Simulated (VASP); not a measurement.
# CdSe (Cc) in VASP: further runs

CdSe is run at these levels: LDA, PBE, r2SCAN; tasks: single point.

Program: VASP 6.6.1. These are calculated values, not measurements. Logs are shortened: lines on timing, memory, paths and dates and some standing lists are left out, and cuts for length are marked.

## Step 1: The cell of the first run

The typed cell holds 4 atoms: a = 4.340 Å, b = 4.340 Å, c = 7.078 Å, α = 90.00°, β = 90.00°, γ = 120.00°.

## Step 2: Single point, LDA

INCAR reads:

```
SYSTEM = CdSe
PREC = Accurate
ENCUT = 500
EDIFF = 1E-6
ISMEAR = -1
SIGMA = 0.01
LREAL = .FALSE.
LASPH = .TRUE.
NELM = 120
ALGO = Normal
ISIF = 2
LWAVE = .FALSE.
LCHARG = .FALSE.
NBANDS = 26
GGA_COMPAT = .FALSE.
```

KPOINTS reads:

```
Automatic mesh
0
G
  7 7 4
  0 0 0
```

POSCAR reads:

```
CdSe
1.0
    4.3402366643      0.0000000000      0.0000000000
   -2.1701183321      3.7587552097      0.0000000000
    0.0000000000      0.0000000000      7.0778382079
Cd Se
2 2
Direct
    0.6739208957      0.3257838223      0.4986796005
    0.3257838227      0.6739208957      0.9986796006
    0.6619618997      0.3383333821      0.8771803999
    0.3383333825      0.6619618997      0.3771803998
```

Potentials or basis: VASP PAW LDA potentials, release 64 (Cd, Se).

On the command line:

```console
$ cat potpaw_LDA.64/Cd/POTCAR potpaw_LDA.64/Se/POTCAR > POTCAR
$ mpirun -np 1 vasp_std > vasp.out
```

OUTCAR:

```text
SYSTEM = CdSe
   PREC = Accurate
   ENCUT = 500
   EDIFF = 1E-6
   ISMEAR = -1
   LREAL = .FALSE.
   LASPH = .TRUE.
   NELM = 120
   ISIF = 2

 ion  position               nearest neighbor table
   1  0.674  0.326  0.499-   4 2.64   4 2.64   4 2.67   3 2.68
   2  0.326  0.674  0.999-   3 2.64   3 2.64   3 2.67   4 2.68
   3  0.662  0.338  0.877-   2 2.64   2 2.64   2 2.67   1 2.68
   4  0.338  0.662  0.377-   1 2.64   1 2.64   1 2.67   2 2.68

  LATTYP: Found a hexagonal cell.
 ALAT       =     4.3402366643
 C/A-ratio  =     1.6307493704

  Lattice vectors:

 A1 = (   4.3402366643,   0.0000000000,   0.0000000000)
 A2 = (  -2.1701183321,   3.7587552097,   0.0000000000)
 A3 = (   0.0000000000,   0.0000000000,   7.0778382079)

Analysis of symmetry for initial positions (statically):
=====================================================================
 Subroutine PRICEL returns:
 Original cell was already a primitive cell.

 Routine SETGRP: Setting up the symmetry group for a
 hexagonal supercell.

 Subroutine GETGRP returns: Found  2 space group operations
 (whereof  1 operations were pure point group operations)
 out of a pool of 24 trial point group operations.

The static configuration has the point symmetry C_1 .
 The point group associated with its full space group is C_1h.

Analysis of symmetry for dynamics (positions and initial velocities):
=====================================================================
 Subroutine PRICEL returns:
 Original cell was already a primitive cell.

 Routine SETGRP: Setting up the symmetry group for a
 hexagonal supercell.

 Subroutine GETGRP returns: Found  2 space group operations
 (whereof  1 operations were pure point group operations)
 out of a pool of 24 trial point group operations.

The dynamic configuration has the point symmetry C_1 .
 The point group associated with its full space group is C_1h.

 Subroutine INISYM returns: Found  2 space group operations
 (whereof  1 operations are pure point group operations),
 and found     1 'primitive' translations

----------------------------------------------------------------------------------------

                                     Primitive cell

  volume of cell :     115.4671

  direct lattice vectors                    reciprocal lattice vectors
     4.340236664  0.000000000  0.000000000     0.230402182  0.133022762  0.000000000
    -2.170118332  3.758755210  0.000000000     0.000000000  0.266045524  0.000000000
     0.000000000  0.000000000  7.077838208     0.000000000  0.000000000  0.141286078

  length of vectors
     4.340236664  4.340236664  7.077838208     0.266045524  0.266045524  0.141286078

  position of ions in fractional coordinates (direct lattice)
     0.673920896  0.325783822  0.498679600
     0.325783823  0.673920896  0.998679601
     0.661961900  0.338333382  0.877180400
     0.338333382  0.661961900  0.377180400

  ion indices of the primitive-cell ions
   primitive index   ion index
                 1           1
                 2           2
                 3           3
                 4           4

----------------------------------------------------------------------------------------

 KPOINTS: Automatic mesh

Automatic generation of k-mesh.
 Grid dimensions read from file:
 generate k-points for:    7    7    4

 Generating k-lattice:

  Cartesian coordinates                     Fractional coordinates (reciprocal lattice)
     0.032914597  0.019003252  0.000000000     0.142857143  0.000000000  0.000000000
     0.000000000  0.038006503  0.000000000     0.000000000  0.142857143  0.000000000
     0.000000000  0.000000000  0.035321519     0.000000000  0.000000000  0.250000000

  Length of vectors
     0.038006503  0.038006503  0.035321519

  Shift w.r.t. Gamma in fractional coordinates (k-lattice)
     0.000000000  0.000000000  0.000000000

 Subroutine IBZKPT returns following result:
 ===========================================

 Found     60 irreducible k-points:

 Following reciprocal coordinates:
            Coordinates               Weight
  0.000000  0.000000  0.000000      1.000000
  0.142857  0.000000  0.000000      4.000000
 -0.142857  0.142857  0.000000      2.000000
  0.285714  0.000000  0.000000      4.000000
 -0.285714  0.285714  0.000000      2.000000
  0.428571  0.000000  0.000000      4.000000
[... 16 lines left out ...]
 -0.285714 -0.000000  0.250000      4.000000
  0.428571  0.000000  0.250000      4.000000
 [... further k-points ...]
   k-points           NKPTS =     60   k-points in BZ     NKDIM =     60   number of bands    NBANDS=     26
   number of dos      NEDOS =    301   number of ions     NIONS =      4
   total plane-waves  NPLWV =  55296
   dimension x,y,z NGX =    32 NGY =   32 NGZ =   54
   dimension x,y,z NGXF=    64 NGYF=   64 NGZF=  108
   ions per type =               2   2
   NGX,Y,Z   is equivalent  to a cutoff of  12.26, 12.26, 12.68 a.u.
   NGXF,Y,Z  is equivalent  to a cutoff of  24.51, 24.51, 25.37 a.u.
 SYSTEM =  CdSe
   PREC   = accura    normal or accurate (medium, high low for compatibility)
   ISTART =      0    job   : 0-new  1-cont  2-samecut
   ICHARG =      2    charge: 1-file 2-atom 10-const
   ISPIN  =      1    spin polarized calculation?
   LNONCOLLINEAR =      F non collinear calculations
   LSORBIT =      F    spin-orbit coupling
   LASPH  =      T    aspherical Exc in radial PAW
   ENCUT  =  500.0 eV  36.75 Ry    6.06 a.u.   7.91  7.91 12.90*2*pi/ulx,y,z
   NELM   =    120;   NELMIN=  2; NELMDL= -5     # of ELM steps
   EDIFF  = 0.1E-05   stopping-criterion for ELM
   LREAL  =      F    real-space projection
   EDIFFG = 0.1E-04   stopping-criterion for IOM
   NSW    =      0    number of steps for IOM
   IBRION =     -1    ionic relax: 0-MD 1-quasi-New 2-CG
   NFREE  =      0    steps in history (QN), initial steepest desc. (CG)
   ISIF   =      2    stress and relaxation
   ISYM   =      2    0-nonsym 1-usesym 2-fastsym
   POTIM  = 0.5000    time-step for ionic-motion
   TEBEG  =    0.0;   TEEND  =   0.0 temperature during run
   PSTRESS=    0.0 pullay stress
   NELECT =      36.0000    total number of electrons
   NUPDOWN=      -1.0000    fix difference up-down
   EMIN   =  10.00;   EMAX   =-10.00  energy-range for DOS
   EFERMI =   0.00;   METHOD = LEGACY
   ISMEAR =    -1;   SIGMA  =   0.01  broadening in eV -4-tet -1-fermi 0-gaus
   EFERMI_NEDOS =   21; number of points for ismear=-14 and -15
   IALGO  =     38    algorithm
   IMIX   =      4    mixing-type and parameters
     AMIX     =   0.40;   BMIX     =  1.00
     AMIX_MAG =   1.60;   BMIX_MAG =  1.00
  volume/ion in A,a.u.               =      28.87       194.80
  Fermi-wavevector in a.u.,A,eV,Ry     =   1.110085  2.097757 16.766311  1.232289
  Thomas-Fermi vector in A             =   2.246633
   LORBIT       =      0    0 simple, 1 ext, 2 COOP (PROOUT), +10 PAW based schemes
   GGA     = CA    functional components
   LHFCALC =     F    Hartree Fock is set to
   AEXX    =    0.0000 exact exchange contribution
   IVDW    =     0    specifies the selected vdW correction
   LEPSILON=     F    determine dielectric tensor
   LRPA    =     F    only Hartree local field effects (RPA)
 non-spin polarized calculation
  energy-cutoff  :      500.00
  volume of cell :      115.47
 maximum number of plane-waves:      2958
   NGX = 15   NGY = 15   NGZ = 25

 number of electron      36.0000012 magnetization

 Free energy of the ion-electron system (eV)
  ---------------------------------------------------
  ext. energy  EPLUGINS =         0.00000000
  ---------------------------------------------------
  free energy    TOTEN  =       -13.45834279 eV

  energy without entropy =      -13.45834279  energy(sigma->0) =      -13.45834279

 E-fermi :   0.7950     XC(G=0):  -9.1707

 val. band max:        0.6167264133   @ k =   0.0000   0.0000   0.0000
 cond. band min:       0.9765580325   @ k =   0.0000   0.0000   0.0000
 fundamental gap:      0.3598316192
 Fermi energy:         0.7950487365

 k-point     1 :       0.0000    0.0000    0.0000
  band No.  band energies     occupation
      1     -11.9018      2.00000
      2     -11.5422      2.00000
      3      -7.2648      2.00000
      4      -7.2403      2.00000
      5      -7.2402      2.00000
      6      -7.1942      2.00000
[... 18 lines left out ...]
     25       7.4856      0.00000
     26       7.9859      0.00000

 k-point     2 :       0.1429    0.0000    0.0000
  band No.  band energies     occupation
      1     -11.8421      2.00000
      2     -11.5145      2.00000
      3      -7.2337      2.00000
      4      -7.2239      2.00000
      5      -7.2033      2.00000
      6      -7.1647      2.00000
[... 18 lines left out ...]
     25       7.6582      0.00000
     26       7.9268      0.00000

 k-point     3 :      -0.1429    0.1429    0.0000
  band No.  band energies     occupation
      1     -11.8424      2.00000
      2     -11.5153      2.00000
      3      -7.2436      2.00000
      4      -7.2252      2.00000
      5      -7.1920      2.00000
      6      -7.1657      2.00000
[... 18 lines left out ...]
     25       7.7014      0.00000
     26       7.9096      0.00000

 k-point     4 :       0.2857    0.0000    0.0000
  band No.  band energies     occupation
      1     -11.6994      2.00000
      2     -11.4584      2.00000
      3      -7.1888      2.00000
      4      -7.1826      2.00000
      5      -7.1049      2.00000
      6      -7.0930      2.00000
[... 18 lines left out ...]
     25       8.0631      0.00000
     26       8.4422      0.00000
[... 496 lines left out ...]
      1     -11.6629      2.00000
      2     -11.4939      2.00000
      3      -7.1881      2.00000
      4      -7.1844      2.00000
      5      -7.1192      2.00000
      6      -7.1165      2.00000
[... 18 lines left out ...]
     25       7.7555      0.00000
     26       8.6761      0.00000

 k-point    23 :      -0.2857   -0.0000    0.2500
  band No.  band energies     occupation
      1     -11.6621      2.00000
      2     -11.4912      2.00000
      3      -7.1814      2.00000
      4      -7.1698      2.00000
      5      -7.1207      2.00000
      6      -7.1076      2.00000
[... 18 lines left out ...]
     25       7.8652      0.00000
     26       8.6439      0.00000

 k-point    24 :       0.4286    0.0000    0.2500
  band No.  band energies     occupation
      1     -11.5445      2.00000
      2     -11.4458      2.00000
      3      -7.1646      2.00000
      4      -7.1402      2.00000
      5      -7.0797      2.00000
      6      -7.0586      2.00000
[... 18 lines left out ...]
     25       8.3492      0.00000
     26       9.5667      0.00000

 [... further k-points ...]

------------------------ aborting loop because EDIFF is reached ----------------------------------------

  FORCE on cell =-STRESS in cart. coord.  units (eV):
  Direction    XX          YY          ZZ          XY          YZ          ZX
  --------------------------------------------------------------------------------------
  -------------------------------------------------------------------------------------
  Total       -1.9183814     -1.8444161     -2.1716053      0.0640558      0.0072479      0.0041846
  in kB      -26.6187374    -25.5924231    -30.1323766      0.8888143      0.1005696      0.0580639
  external PRESSURE =     -27.4478457 kB  Pullay stress =       0.0000000 kB

 VOLUME and BASIS-vectors are now :
 -----------------------------------------------------------------------------
  energy-cutoff  :      500.00
  volume of cell :      115.47
      direct lattice vectors                 reciprocal lattice vectors
     4.340236664  0.000000000  0.000000000     0.230402182  0.133022762  0.000000000
    -2.170118332  3.758755210  0.000000000     0.000000000  0.266045524  0.000000000
     0.000000000  0.000000000  7.077838208     0.000000000  0.000000000  0.141286078

 POSITION                                       TOTAL-FORCE (eV/Angst)
 -----------------------------------------------------------------------------------
      2.21799      1.22454      3.52957        -0.068639      0.046786      0.078771
     -0.04851      2.53310      7.06849         0.074837     -0.036051      0.078771
      2.13885      1.27171      6.20854        -0.035237      0.013187     -0.078771
      0.03191      2.48815      2.66962         0.029039     -0.023922     -0.078771
 -----------------------------------------------------------------------------------
    total drift:                                0.000023      0.000042      0.001033

  FREE ENERGIE OF THE ION-ELECTRON SYSTEM (eV)
  ---------------------------------------------------
  free  energy   TOTEN  =       -13.4583427866 eV

  energy  without entropy=      -13.4583427866  energy(sigma->0) =      -13.45834279
```

Run time: 3 min. Hardware: 1 thread of Intel Xeon 8259CL, shared host; peak memory 0.28 GiB.

Results:

```
Free energy            : -13.4583 eV
Pressure               : -2.7 GPa
Largest force          : 0.114 eV/Å
Band gap on the k mesh : 0.36 eV
```

Forces in eV/Å, atoms in the order of the input:
```
Cd  -0.069  0.047  0.079
Cd   0.075 -0.036  0.079
Se  -0.035  0.013 -0.079
Se   0.029 -0.024 -0.079
```

Stress tensor (GPa, compression positive):
```
-2.66  0.09  0.01
 0.09 -2.56  0.01
 0.01  0.01 -3.01
```

Caveat: semilocal functionals underestimate gaps, and a narrow one can read as zero.

## Step 3: Single point, PBE

INCAR reads:

```
  PREC = Accurate
  ENCUT = 500
  EDIFF = 1E-6
  ISMEAR = 0
  SIGMA = 0.01
  LREAL = False
  LASPH = True
  NELM = 120
  ALGO = Normal
  ISIF = 2
  LWAVE = False
  LCHARG = False
  GGA = PE
  NBANDS = 26
  GGA_COMPAT = False
```

KPOINTS reads:

```
regular mesh
0
Gamma
  7 7 4
```

POSCAR is that of step 2.

Potentials or basis: VASP PAW PBE potentials, release 64 (Cd, Se).

On the command line:

```console
$ cat potpaw_PBE.64/Cd/POTCAR potpaw_PBE.64/Se/POTCAR > POTCAR
$ mpirun -np 1 vasp_std > vasp.out
```

Wall time 3.3 min (1 thread of Intel Xeon 8259CL, shared host); peak memory 0.32 GiB.

Results (log left out):

```
Free energy            : -10.9675 eV
Pressure               : 1.7 GPa
Largest force          : 0.122 eV/Å
Band gap on the k mesh : 0.61 eV
```

Forces on the atoms (eV/Å):
```
Cd  -0.069  0.047  0.089
Cd   0.075 -0.036  0.089
Se  -0.050  0.021 -0.089
Se   0.044 -0.033 -0.089
```

Stress tensor (GPa, compression positive):
```
1.83 0.14 0.01
0.14 1.99 0.01
0.01 0.01 1.38
```

Levels at points of the mesh, in eV from the valence-band top:
```csv
k point,band 15,band 16,band 17,band 18,band 19,band 20,band 21,band 22
"(0.00, 0.00, 0.00)",-0.71,-0.04,-0.03,0.00,0.61,2.13,5.77,5.93
"(0.00, 0.00, 0.50)",-0.41,-0.41,-0.37,-0.37,2.30,2.30,5.79,5.79
```

Caveat: semilocal functionals underestimate gaps, and a narrow one can read as zero.

## Step 4: Single point, r2SCAN

POSCAR is that of step 3.

INCAR.step1 reads:

```
PREC = Accurate
ENCUT = 550
ISMEAR = -1
SIGMA = 0.01
LREAL = F
LASPH = T
NELM = 120
NBANDS = 26
GGA = PE
ALGO = Normal
EDIFF = 1E-5
LWAVE = T
LCHARG = F
GGA_COMPAT = F
```

INCAR.step2 reads:

```
PREC = Accurate
ENCUT = 550
EDIFF = 1E-6
ISMEAR = -1
SIGMA = 0.01
LREAL = F
LASPH = T
NELM = 120
ALGO = Normal
ISIF = 2
LWAVE = F
LCHARG = F
METAGGA = R2SCAN
LMIXTAU = T
NBANDS = 26
ISTART = 1
GGA_COMPAT = F
```

KPOINTS is that of step 3.

On the command line:

```console
$ cat potpaw_PBE.64/Cd/POTCAR potpaw_PBE.64/Se/POTCAR > POTCAR
$ cp INCAR.step1 INCAR
$ mpirun -np 1 vasp_std > vasp.out
$ cp INCAR.step2 INCAR
$ mpirun -np 1 vasp_std > vasp.out
```

It took 15 min on 1 thread of Intel Xeon 8259CL, shared host; peak memory 0.39 GiB.

It converged, with:

| Item | Value |
| --- | --- |
| Free energy | -71.8277 eV |
| Pressure | 0.2 GPa |
| Largest force | 0.120 eV/Å |
| Band gap on the k mesh | 1.09 eV |

Forces in eV/Å, atoms in the order of the input:
```
Cd  -0.069  0.047  0.086
Cd   0.076 -0.036  0.086
Se  -0.047  0.019 -0.086
Se   0.040 -0.031 -0.086
```

Stress tensor (GPa, compression positive):
```
 0.33  0.13  0.01
 0.13  0.48  0.01
 0.01  0.01 -0.14
```

Levels at points of the mesh, in eV from the valence-band top:
```tsv
k point	band 16	band 17	band 18	band 19	band 20	band 21
(0.00, 0.00, 0.00)	-0.04	-0.03	0.00	1.09	2.60	6.29
(0.00, 0.00, 0.50)	-0.41	-0.37	-0.37	2.75	2.75	6.24
```

Caveat: the PAW data sets were made with another functional, which shifts forces and pressure a little.

## Step 5: Summary

| level | potentials or basis | cutoff (eV) | smearing | gap on the mesh (eV) | pressure (GPa) | largest force (eV/Å) |
| --- | --- | --- | --- | --- | --- | --- |
| LDA | VASP PAW LDA potentials, release 64 (Cd, Se) | 500 | fermi-dirac 0.01 eV | 0.36 | -2.7 | 0.11 |
| PBE | VASP PAW PBE potentials, release 64 (Cd, Se) | 500 | gaussian 0.01 eV | 0.61 | 1.7 | 0.12 |
| r2SCAN | VASP PAW PBE potentials, release 64 (Cd, Se) | 550 | fermi-dirac 0.01 eV | 1.09 | 0.2 | 0.12 |

Alike in all rows: task single point; no spin polarisation; cell as given; k mesh 7 × 7 × 4.

Caveats: semilocal functionals underestimate gaps, and a narrow one can read as zero (at least some runs); the PAW data sets were made with another functional, which shifts forces and pressure a little (at least some runs).

Total energies depend on the potentials used, so only differences within one code and one set of settings carry meaning.
